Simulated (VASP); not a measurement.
WCSe2O, 5 atoms in the cell. The cell holds a slab with vacuum, 5 atoms: a = 3.286 Å, b = 3.286 Å, c = 22.519 Å, α = 90.00°, β = 90.00°, γ = 120.00°. 

```yaml
Program: VASP 6.6.1
Task: single point
Functional: PBE
Dispersion: D3(BJ)
Potentials_or_basis: VASP PAW PBE potentials, release 64 (W_sv, Se, O, C)
Cutoff: 520 eV
k_mesh: 9 × 9 × 1
Occupations: gaussian, width 0.05 eV
Spin: no spin polarisation
Dipole_correction: yes
Further_INCAR_settings: ALGO = Normal; EDIFF = 1e-06; NBANDS = 26; NELMDL = -8
```

Potentials or basis: VASP PAW PBE potentials, release 64 (W_sv, Se, O, C).

Command:

```sh
$ cat potpaw_PBE.64/W_sv/POTCAR potpaw_PBE.64/Se/POTCAR potpaw_PBE.64/O/POTCAR potpaw_PBE.64/C/POTCAR > POTCAR
$ mpirun -np 1 vasp_std > vasp.out
```

Hardware: 1 thread of Intel Xeon 8259CL (shared host).

Q: Estimate the wall time of this run.

A: Wall time 11 min on 1 thread of Intel Xeon 8259CL (shared host), peak memory 0.47 GiB. Counts: scf iterations 25, k points 41.
